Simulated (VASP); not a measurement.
Here is a VASP 6.6.1 calculation.

File POSCAR:

```
EuMg
1.0
    4.0413300000      0.0000000000      0.0000000000
    0.0000000000      4.0413300000      0.0000000000
    0.0000000000      0.0000000000      4.0413300000
Eu Mg
1 1
Direct
    0.5327900000      0.5274100000      0.5248472165
    0.0070300000      0.9784400000      0.0113000000
```

The input INCAR.step1:

```
PREC = Accurate
ENCUT = 520
ISMEAR = 0
SIGMA = 0.1
LREAL = False
LASPH = True
NELM = 150
ISPIN = 2
MAGMOM = 7 0
LMAXMIX = 6
NBANDS = 20
GGA = PE
ALGO = Normal
EDIFF = 1E-4
LWAVE = True
LCHARG = False
```

INCAR.step2

```
PREC = Accurate
ENCUT = 520
EDIFF = 1E-6
ISMEAR = 0
SIGMA = 0.1
LREAL = False
LASPH = True
NELM = 150
ALGO = Normal
ISIF = 2
LWAVE = False
LCHARG = False
ISPIN = 2
MAGMOM = 7 0
LORBIT = 11
LMAXMIX = 6
METAGGA = R2SCAN
LMIXTAU = True
IVDW = 13
VDW_S6 = 1.0
VDW_S8 = 0.6018749
VDW_A1 = 0.51559235
VDW_A2 = 5.77342911
NBANDS = 20
ISTART = 1
```

Contents of KPOINTS:

```
regular mesh
0
Gamma
  5 5 5
```

Potentials or basis: VASP PAW PBE potentials, release 64 (Eu, Mg).

The run is started by

```bash
$ cat potpaw_PBE.64/Eu/POTCAR potpaw_PBE.64/Mg/POTCAR > POTCAR
$ cp INCAR.step1 INCAR
$ mpirun -np 1 vasp_std > vasp.out
$ cp INCAR.step2 INCAR
$ mpirun -np 1 vasp_std > vasp.out
```

(1) Estimate the net moment.

(2) Estimate the site moments.

(3) Estimate the dispersion energy per atom.

(4) What does it give for the largest force?

Answers

(1) 7.27 μB per cell.

(2) Eu +6.57; Mg -0.00 μB.

(3) -0.055 eV.

(4) 0.582 eV/Å.

Caveat: the PAW data sets were made with another functional, which shifts forces and pressure a little.

The r2SCAN+D4 single point behind this (2 atoms in its input) needed 12 min of wall time on one MPI rank of Intel Xeon Platinum 8259CL (Skylake/Cascade Lake). The host was shared with other jobs, which can slow a run.
